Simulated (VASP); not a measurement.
# BaCaS2 (R-3m) in VASP: single point with PBE

Aim: the single point of BaCaS2 with PBE.

Everything below comes from runs of VASP 6.6.1. Logs are shortened: lines on timing, memory, paths and dates and some standing lists are left out, and cuts for length are marked.

### Step 1. The cell of the first run

It takes space group R-3m (No. 166, trigonal). Conventional cell: a = 4.285 Å, b = 4.285 Å, c = 21.128 Å, α = 90.00°, β = 90.00°, γ = 120.00°. Within 4.1 Å of Ba (site symmetry -3m) lie 6 S at 3.15 Å. Within 3.9 Å of Ca (site symmetry -3m) lie 6 S at 2.93 Å. S (site symmetry 3m) has 3 Ca at 2.93 Å and 3 Ba at 3.15 Å and 3 S at 4.00 Å within 4.1 Å.

### Step 2. Single point, PBE

The input, INCAR:

```
  ALGO = Normal
  EDIFF = 1E-6
  ENCUT = 500
  GGA = PE
  GGA_COMPAT = False
  ISIF = 2
  ISMEAR = 0
  LASPH = True
  LCHARG = False
  LREAL = False
  LWAVE = False
  NBANDS = 24
  NELM = 120
  PREC = Accurate
  SIGMA = 0.01
```

The input, KPOINTS:

```
k-points
0
Gamma
  6 6 6
```

The input, POSCAR:

```
BaCaS2
1.0
    2.1426216419      1.2370431817      7.0425444304
   -2.1426216419      1.2370431817      7.0425444304
    0.0000000000     -2.4740863635      7.0425444304
Ba Ca S
1 1 2
Direct
    0.0000000000      0.0000000000      0.0000000000
    0.5000000000      0.5000000000      0.5000000000
    0.7588247825      0.7588247825      0.7588247825
    0.2411752175      0.2411752175      0.2411752175
```

Potentials or basis: VASP PAW PBE potentials, release 64 (Ba_sv, Ca_sv, S).

The run is started by

```bash
$ cat potpaw_PBE.64/Ba_sv/POTCAR potpaw_PBE.64/Ca_sv/POTCAR potpaw_PBE.64/S/POTCAR > POTCAR
$ mpirun -np 1 vasp_std > vasp.out
```

OUTCAR:

```text
EDIFF = 1E-6
   ENCUT = 500
   GGA = PE
   ISIF = 2
   ISMEAR = 0
   LASPH = True
   LREAL = False
   NELM = 120
   PREC = Accurate

 ion  position               nearest neighbor table
   1  0.000  0.000  0.000-   3 3.15   3 3.15   4 3.15   4 3.15   3 3.15   4 3.15
   2  0.500  0.500  0.500-   4 2.93   4 2.93   3 2.93   3 2.93   4 2.93   3 2.93
   3  0.759  0.759  0.759-   2 2.93   2 2.93   2 2.93   1 3.15   1 3.15   1 3.15
   4  0.241  0.241  0.241-   2 2.93   2 2.93   2 2.93   1 3.15   1 3.15   1 3.15

  LATTYP: Found a trigonal (rhomboedric) cell.
 ALAT       =     7.4644849379
 COS(alpha) =     0.8352136334

  Lattice vectors:

 A1 = (   2.1426216419,   1.2370431817,   7.0425444304)
 A2 = (  -2.1426216419,   1.2370431817,   7.0425444304)
 A3 = (   0.0000000000,  -2.4740863635,   7.0425444304)

Analysis of symmetry for initial positions (statically):
=====================================================================
 Subroutine PRICEL returns:
 Original cell was already a primitive cell.

 Routine SETGRP: Setting up the symmetry group for a
 trigonal (rhombohedral) supercell.

 Subroutine GETGRP returns: Found 12 space group operations
 (whereof 12 operations were pure point group operations)
 out of a pool of 12 trial point group operations.

The static configuration has the point symmetry D_3d.

Analysis of symmetry for dynamics (positions and initial velocities):
=====================================================================
 Subroutine PRICEL returns:
 Original cell was already a primitive cell.

 Routine SETGRP: Setting up the symmetry group for a
 trigonal (rhombohedral) supercell.

 Subroutine GETGRP returns: Found 12 space group operations
 (whereof 12 operations were pure point group operations)
 out of a pool of 12 trial point group operations.

The dynamic configuration has the point symmetry D_3d.

 Subroutine INISYM returns: Found 12 space group operations
 (whereof 12 operations are pure point group operations),
 and found     1 'primitive' translations

----------------------------------------------------------------------------------------

                                     Primitive cell

  volume of cell :     111.9982

[... 88 lines left out ...]
   LSORBIT =      F    spin-orbit coupling
   LASPH  =      T    aspherical Exc in radial PAW
   ENCUT  =  500.0 eV  36.75 Ry    6.06 a.u.  13.61 13.61 13.61*2*pi/ulx,y,z
   NELM   =    120;   NELMIN=  2; NELMDL= -5     # of ELM steps
   EDIFF  = 0.1E-05   stopping-criterion for ELM
   LREAL  =      F    real-space projection
   EDIFFG = 0.1E-04   stopping-criterion for IOM
   NSW    =      0    number of steps for IOM
   IBRION =     -1    ionic relax: 0-MD 1-quasi-New 2-CG
   NFREE  =      0    steps in history (QN), initial steepest desc. (CG)
   ISIF   =      2    stress and relaxation
   ISYM   =      2    0-nonsym 1-usesym 2-fastsym
   POTIM  = 0.5000    time-step for ionic-motion
   TEBEG  =    0.0;   TEEND  =   0.0 temperature during run
   PSTRESS=    0.0 pullay stress
   NELECT =      32.0000    total number of electrons
   NUPDOWN=      -1.0000    fix difference up-down
   EMIN   =  10.00;   EMAX   =-10.00  energy-range for DOS
   EFERMI =   0.00;   METHOD = LEGACY
   ISMEAR =     0;   SIGMA  =   0.01  broadening in eV -4-tet -1-fermi 0-gaus
   EFERMI_NEDOS =   21; number of points for ismear=-14 and -15
   IALGO  =     38    algorithm
   IMIX   =      4    mixing-type and parameters
     AMIX     =   0.40;   BMIX     =  1.00
     AMIX_MAG =   1.60;   BMIX_MAG =  1.00
  volume/ion in A,a.u.               =      28.00       188.95
  Fermi-wavevector in a.u.,A,eV,Ry     =   1.078254  2.037605 15.818566  1.162632
  Thomas-Fermi vector in A             =   2.214188
   LORBIT       =      0    0 simple, 1 ext, 2 COOP (PROOUT), +10 PAW based schemes
   GGA     = PE    functional components
   LHFCALC =     F    Hartree Fock is set to
   AEXX    =    0.0000 exact exchange contribution
   IVDW    =     0    specifies the selected vdW correction
   LEPSILON=     F    determine dielectric tensor
   LRPA    =     F    only Hartree local field effects (RPA)
 non-spin polarized calculation
 Gauss-broadening in eV      SIGMA  =   0.01
  energy-cutoff  :      500.00
  volume of cell :      112.00
 maximum number of plane-waves:      2858
   NGX = 27   NGY = 27   NGZ = 27

 number of electron      32.0000002 magnetization

 Free energy of the ion-electron system (eV)
  ---------------------------------------------------
  ext. energy  EPLUGINS =         0.00000000
  ---------------------------------------------------
  free energy    TOTEN  =       -20.35064277 eV

  energy without entropy =      -20.35064277  energy(sigma->0) =      -20.35064277

 E-fermi :   2.1060     XC(G=0):  -8.9070

 val. band max:        2.0329587167   @ k =   0.0000   0.0000   0.0000
 cond. band min:       4.0967569528   @ k =   0.5000   0.5000   0.0000
 fundamental gap:      2.0637982362
 Fermi energy:         2.1060141529

 k-point     1 :       0.0000    0.0000    0.0000
  band No.  band energies     occupation
      1     -37.3886      2.00000
      2     -24.1746      2.00000
      3     -18.4429      2.00000
      4     -18.3624      2.00000
      5     -18.3624      2.00000
      6     -10.0943      2.00000
[... 637 lines left out ...]
     23       8.3751      0.00000
     24       8.8540      0.00000

 [... further k-points ...]

------------------------ aborting loop because EDIFF is reached ----------------------------------------

  FORCE on cell =-STRESS in cart. coord.  units (eV):
  Direction    XX          YY          ZZ          XY          YZ          ZX
  --------------------------------------------------------------------------------------
  -------------------------------------------------------------------------------------
  Total        0.3244521      0.3244521      0.3288700      0.0000000     -0.0000000      0.0000000
  in kB        4.6414108      4.6414108      4.7046102      0.0000000     -0.0000000      0.0000000
  external PRESSURE =       4.6624773 kB  Pullay stress =       0.0000000 kB

 VOLUME and BASIS-vectors are now :
 -----------------------------------------------------------------------------
  energy-cutoff  :      500.00
  volume of cell :      112.00
      direct lattice vectors                 reciprocal lattice vectors
     2.142621642  1.237043182  7.042544430     0.233358980  0.134729870  0.047331378
    -2.142621642  1.237043182  7.042544430    -0.233358980  0.134729870  0.047331378
     0.000000000 -2.474086364  7.042544430     0.000000000 -0.269459739  0.047331378

 POSITION                                       TOTAL-FORCE (eV/Angst)
 -----------------------------------------------------------------------------------
      0.00000      0.00000      0.00000        -0.000000      0.000000      0.000000
      0.00000     -0.00000     10.56382         0.000000      0.000000      0.000000
      0.00000     -0.00000     16.03217        -0.000000     -0.000000      0.065633
      0.00000     -0.00000      5.09546        -0.000000      0.000000     -0.065633
 -----------------------------------------------------------------------------------
    total drift:                               -0.000000     -0.000000      0.000000

  FREE ENERGIE OF THE ION-ELECTRON SYSTEM (eV)
  ---------------------------------------------------
  free  energy   TOTEN  =       -20.3506427737 eV

  energy  without entropy=      -20.3506427737  energy(sigma->0) =      -20.35064277
```

Run time: 8 min. Hardware: 1 thread of Intel Xeon 8481C, shared host; peak memory 0.44 GiB.

What came out:

```
Free energy            : -20.3506 eV
Pressure               : 0.5 GPa
Largest force          : 0.066 eV/Å
Band gap on the k mesh : 2.06 eV (least direct gap 2.52 eV)
```

Forces in eV/Å, atoms in the order of the input:
```
Ba   0.000  0.000  0.000
Ca   0.000  0.000  0.000
S    0.000  0.000  0.066
S    0.000  0.000 -0.066
```

Caveat: spin-orbit coupling is left out, which moves the levels of the heavy elements. A k mesh can miss the band edges.
